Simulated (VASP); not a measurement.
# BAs (F-43m) in VASP: further runs, part 2 of 2

VASP 6.6.1. Earlier steps stand in the parts before.

### Step 4. Single point, PBE (14.32 Å³/atom)

This run uses another cell than the first one, of 14.32 Å³/atom.

File INCAR:

```
SYSTEM = BAs
PREC = Accurate ; ENCUT = 500
EDIFF = 1E-6 ; ISMEAR = 0
SIGMA = 0.02 ; LREAL = .False.
LASPH = .True. ; NELM = 120
ALGO = Normal ; ISIF = 2
LWAVE = .False. ; LCHARG = .False.
GGA = PE ; NBANDS = 11
GGA_COMPAT = .False.
```

File KPOINTS:

```
regular mesh
0
Gamma
  10 10 10
  0 0 0
```

File POSCAR:

```
BAs
1.0
    0.0000000000      2.4285422113      2.4285422113
    2.4285422113      0.0000000000      2.4285422113
    2.4285422113      2.4285422113      0.0000000000
B As
1 1
Direct
    0.0000000000      0.0000000000      0.0000000000
    0.2500000000      0.2500000000      0.2500000000
```

Potentials or basis: VASP PAW PBE potentials, release 64 (B, As).

Run with:

```sh
$ cat potpaw_PBE.64/B/POTCAR potpaw_PBE.64/As/POTCAR > POTCAR
$ mpirun -np 1 vasp_std > vasp.out
```

OUTCAR:

```text
SYSTEM = BAs
   PREC = Accurate
   ENCUT = 500
   EDIFF = 1E-6
   ISMEAR = 0
   LREAL = .False.
   LASPH = .True.
   NELM = 120
   ISIF = 2
   GGA = PE

 ion  position               nearest neighbor table
   1  0.000  0.000  0.000-   2 2.10   2 2.10   2 2.10   2 2.10
   2  0.250  0.250  0.250-   1 2.10   1 2.10   1 2.10   1 2.10

  LATTYP: Found a face centered cubic cell.
 ALAT       =     4.8570844226

  Lattice vectors:

 A1 = (   0.0000000000,   2.4285422113,   2.4285422113)
 A2 = (   2.4285422113,   0.0000000000,   2.4285422113)
 A3 = (   2.4285422113,   2.4285422113,   0.0000000000)

Analysis of symmetry for initial positions (statically):
=====================================================================
 Subroutine PRICEL returns:
 Original cell was already a primitive cell.

 Routine SETGRP: Setting up the symmetry group for a
 face centered cubic supercell.

 Subroutine GETGRP returns: Found 24 space group operations
 (whereof 24 operations were pure point group operations)
 out of a pool of 48 trial point group operations.

The static configuration has the point symmetry T_d .

Analysis of symmetry for dynamics (positions and initial velocities):
=====================================================================
 Subroutine PRICEL returns:
 Original cell was already a primitive cell.

 Routine SETGRP: Setting up the symmetry group for a
 face centered cubic supercell.

 Subroutine GETGRP returns: Found 24 space group operations
 (whereof 24 operations were pure point group operations)
 out of a pool of 48 trial point group operations.

The dynamic configuration has the point symmetry T_d .

 Subroutine INISYM returns: Found 24 space group operations
 (whereof 24 operations are pure point group operations),
 and found     1 'primitive' translations

----------------------------------------------------------------------------------------

                                     Primitive cell

  volume of cell :      28.6462

  direct lattice vectors                    reciprocal lattice vectors
     0.000000000  2.428542211  2.428542211    -0.205884830  0.205884830  0.205884830
     2.428542211  0.000000000  2.428542211     0.205884830 -0.205884830  0.205884830
     2.428542211  2.428542211  0.000000000     0.205884830  0.205884830 -0.205884830

  length of vectors
     3.434477332  3.434477332  3.434477332     0.356602986  0.356602986  0.356602986

  position of ions in fractional coordinates (direct lattice)
     0.000000000  0.000000000  0.000000000
     0.250000000  0.250000000  0.250000000

  ion indices of the primitive-cell ions
   primitive index   ion index
                 1           1
                 2           2

----------------------------------------------------------------------------------------

 KPOINTS: regular mesh

Automatic generation of k-mesh.
 Grid dimensions read from file:
 generate k-points for:   10   10   10

 Generating k-lattice:

  Cartesian coordinates                     Fractional coordinates (reciprocal lattice)
    -0.020588483  0.020588483  0.020588483     0.100000000  0.000000000  0.000000000
     0.020588483 -0.020588483  0.020588483     0.000000000  0.100000000  0.000000000
     0.020588483  0.020588483 -0.020588483     0.000000000  0.000000000  0.100000000

  Length of vectors
     0.035660299  0.035660299  0.035660299

  Shift w.r.t. Gamma in fractional coordinates (k-lattice)
     0.000000000  0.000000000  0.000000000

 Subroutine IBZKPT returns following result:
 ===========================================

 Found     47 irreducible k-points:

 Following reciprocal coordinates:
            Coordinates               Weight
  0.000000  0.000000  0.000000      1.000000
  0.100000  0.000000  0.000000      8.000000
  0.200000  0.000000  0.000000      8.000000
  0.300000  0.000000  0.000000      8.000000
  0.400000  0.000000  0.000000      8.000000
  0.500000  0.000000  0.000000      4.000000
[... 16 lines left out ...]
  0.300000  0.300000  0.000000      6.000000
  0.400000  0.300000  0.000000     24.000000
 [... further k-points ...]
   k-points           NKPTS =     47   k-points in BZ     NKDIM =     47   number of bands    NBANDS=     11
   number of dos      NEDOS =    301   number of ions     NIONS =      2
   total plane-waves  NPLWV =  21952
   dimension x,y,z NGX =    28 NGY =   28 NGZ =   28
   dimension x,y,z NGXF=    56 NGYF=   56 NGZF=   56
   ions per type =               1   1
   NGX,Y,Z   is equivalent  to a cutoff of  13.55, 13.55, 13.55 a.u.
   NGXF,Y,Z  is equivalent  to a cutoff of  27.11, 27.11, 27.11 a.u.
 SYSTEM =  BAs
   PREC   = accura    normal or accurate (medium, high low for compatibility)
   ISTART =      0    job   : 0-new  1-cont  2-samecut
   ICHARG =      2    charge: 1-file 2-atom 10-const
   ISPIN  =      1    spin polarized calculation?
   LNONCOLLINEAR =      F non collinear calculations
   LSORBIT =      F    spin-orbit coupling
   LASPH  =      T    aspherical Exc in radial PAW
   ENCUT  =  500.0 eV  36.75 Ry    6.06 a.u.   6.26  6.26  6.26*2*pi/ulx,y,z
   NELM   =    120;   NELMIN=  2; NELMDL= -5     # of ELM steps
   EDIFF  = 0.1E-05   stopping-criterion for ELM
   LREAL  =      F    real-space projection
   EDIFFG = 0.1E-04   stopping-criterion for IOM
   NSW    =      0    number of steps for IOM
   IBRION =     -1    ionic relax: 0-MD 1-quasi-New 2-CG
   NFREE  =      0    steps in history (QN), initial steepest desc. (CG)
   ISIF   =      2    stress and relaxation
   ISYM   =      2    0-nonsym 1-usesym 2-fastsym
   POTIM  = 0.5000    time-step for ionic-motion
   TEBEG  =    0.0;   TEEND  =   0.0 temperature during run
   PSTRESS=    0.0 pullay stress
   NELECT =       8.0000    total number of electrons
   NUPDOWN=      -1.0000    fix difference up-down
   EMIN   =  10.00;   EMAX   =-10.00  energy-range for DOS
   EFERMI =   0.00;   METHOD = LEGACY
   ISMEAR =     0;   SIGMA  =   0.02  broadening in eV -4-tet -1-fermi 0-gaus
   EFERMI_NEDOS =   21; number of points for ismear=-14 and -15
   IALGO  =     38    algorithm
   IMIX   =      4    mixing-type and parameters
     AMIX     =   0.40;   BMIX     =  1.00
     AMIX_MAG =   1.60;   BMIX_MAG =  1.00
  volume/ion in A,a.u.               =      14.32        96.66
  Fermi-wavevector in a.u.,A,eV,Ry     =   1.070079  2.022156 15.579610  1.145069
  Thomas-Fermi vector in A             =   2.205778
   LORBIT       =      0    0 simple, 1 ext, 2 COOP (PROOUT), +10 PAW based schemes
   GGA     = PE    functional components
   LHFCALC =     F    Hartree Fock is set to
   AEXX    =    0.0000 exact exchange contribution
   IVDW    =     0    specifies the selected vdW correction
   LEPSILON=     F    determine dielectric tensor
   LRPA    =     F    only Hartree local field effects (RPA)
 non-spin polarized calculation
 Gauss-broadening in eV      SIGMA  =   0.02
  energy-cutoff  :      500.00
  volume of cell :       28.65
 maximum number of plane-waves:       745
 NGX is ok and might be reduce to    28

 number of electron       7.9999999 magnetization

 Free energy of the ion-electron system (eV)
  ---------------------------------------------------
  ext. energy  EPLUGINS =         0.00000000
  ---------------------------------------------------
  free energy    TOTEN  =       -11.40641992 eV

  energy without entropy =      -11.40641992  energy(sigma->0) =      -11.40641992

 E-fermi :   5.7394     XC(G=0): -10.3694

 val. band max:        5.5873480825   @ k =   0.0000   0.0000   0.0000
 cond. band min:       6.8129115378   @ k =   0.4000   0.4000   0.0000
 fundamental gap:      1.2255634552
 Fermi energy:         5.7393821989

 k-point     1 :       0.0000    0.0000    0.0000
  band No.  band energies     occupation
      1      -9.3687      2.00000
      2       5.5873      2.00000
      3       5.5873      2.00000
      4       5.5873      2.00000
      5       8.8029      0.00000
      6       8.8029      0.00000
      7       8.8029      0.00000
      8       9.6493      0.00000
      9      14.9349      0.00000
     10      18.3392      0.00000
     11      18.3392      0.00000
[... 309 lines left out ...]
 k-point    24 :       0.4000    0.3000    0.0000
  band No.  band energies     occupation
      1      -6.8599      2.00000
      2      -0.7389      2.00000
      3       1.8147      2.00000
      4       2.2790      2.00000
      5       7.3084      0.00000
      6       8.9605      0.00000
      7      14.0748      0.00000
      8      14.3318      0.00000
      9      17.2124      0.00000
     10      20.7812      0.00000
     11      21.1387      0.00000

 [... further k-points ...]

------------------------ aborting loop because EDIFF is reached ----------------------------------------

  FORCE on cell =-STRESS in cart. coord.  units (eV):
  Direction    XX          YY          ZZ          XY          YZ          ZX
  --------------------------------------------------------------------------------------
  -------------------------------------------------------------------------------------
  Total       -0.5637760     -0.5637760     -0.5637760     -0.0000000      0.0000000      0.0000000
  in kB      -31.5319027    -31.5319027    -31.5319027     -0.0000000      0.0000000      0.0000000
  external PRESSURE =     -31.5319027 kB  Pullay stress =       0.0000000 kB

 VOLUME and BASIS-vectors are now :
 -----------------------------------------------------------------------------
  energy-cutoff  :      500.00
  volume of cell :       28.65
      direct lattice vectors                 reciprocal lattice vectors
     0.000000000  2.428542211  2.428542211    -0.205884830  0.205884830  0.205884830
     2.428542211  0.000000000  2.428542211     0.205884830 -0.205884830  0.205884830
     2.428542211  2.428542211  0.000000000     0.205884830  0.205884830 -0.205884830

 POSITION                                       TOTAL-FORCE (eV/Angst)
 -----------------------------------------------------------------------------------
      0.00000      0.00000      0.00000         0.000000      0.000000      0.000000
      1.21427      1.21427      1.21427        -0.000000     -0.000000     -0.000000
 -----------------------------------------------------------------------------------
    total drift:                               -0.000000     -0.000000     -0.000000

  FREE ENERGIE OF THE ION-ELECTRON SYSTEM (eV)
  ---------------------------------------------------
  free  energy   TOTEN  =       -11.4064199155 eV

  energy  without entropy=      -11.4064199155  energy(sigma->0) =      -11.40641992
```

OSZICAR:

```text
N       E                     dE             d eps       ncg     rms          rms(c)
DAV:   1     0.106703686758E+02    0.10670E+02   -0.35103E+03  1034   0.610E+02
DAV:   2    -0.112760183673E+02   -0.21946E+02   -0.21298E+02  1360   0.101E+02
DAV:   3    -0.119515329423E+02   -0.67551E+00   -0.67416E+00  1302   0.162E+01
DAV:   4    -0.119533485573E+02   -0.18156E-02   -0.18155E-02  1132   0.960E-01
DAV:   5    -0.119533516166E+02   -0.30592E-05   -0.30593E-05  1279   0.418E-02    0.459E+00
DAV:   6    -0.114602347602E+02    0.49312E+00   -0.14370E+00  1088   0.473E+00    0.224E+00
DAV:   7    -0.114120145349E+02    0.48220E-01   -0.15732E-01  1205   0.196E+00    0.944E-01
DAV:   8    -0.114059512675E+02    0.60633E-02   -0.18959E-02  1163   0.773E-01    0.932E-02
DAV:   9    -0.114062543334E+02   -0.30307E-03   -0.78373E-04  1169   0.157E-01    0.534E-02
DAV:  10    -0.114064132485E+02   -0.15892E-03   -0.19474E-04  1081   0.844E-02    0.116E-02
DAV:  11    -0.114064195558E+02   -0.63073E-05   -0.58527E-06  1266   0.160E-02    0.945E-03
DAV:  12    -0.114064199155E+02   -0.35971E-06   -0.28485E-06  1082   0.921E-03
   1 F= -.11406420E+02 E0= -.11406420E+02  d E =-.271303E-29
```

Run time: 13 s. Hardware: 1 thread of Intel Xeon 8481C, shared host; peak memory 0.16 GiB.

Results:

```
Free energy            : -11.4064 eV
Pressure               : -3.2 GPa
Band gap on the k mesh : 1.23 eV (least direct gap 3.22 eV)
```

Levels at points of the mesh, in eV from the valence-band top:
| k point | band 1 | band 2 | band 3 | band 4 | band 5 | band 6 | band 7 | band 8 | band 9 |
| --- | --- | --- | --- | --- | --- | --- | --- | --- | --- |
| (0.00, 0.00, 0.00) | -14.96 | 0.00 | 0.00 | 0.00 | 3.22 | 3.22 | 3.22 | 4.06 | 9.35 |
| (0.50, 0.00, 0.00) | -12.26 | -8.43 | -1.74 | -1.74 | 2.41 | 4.72 | 4.72 | 8.76 | 12.36 |
| (0.50, 0.50, 0.00) | -11.02 | -8.26 | -3.88 | -3.88 | 1.49 | 1.49 | 10.90 | 10.90 | 12.43 |

Caveat: the cell stands under tension.
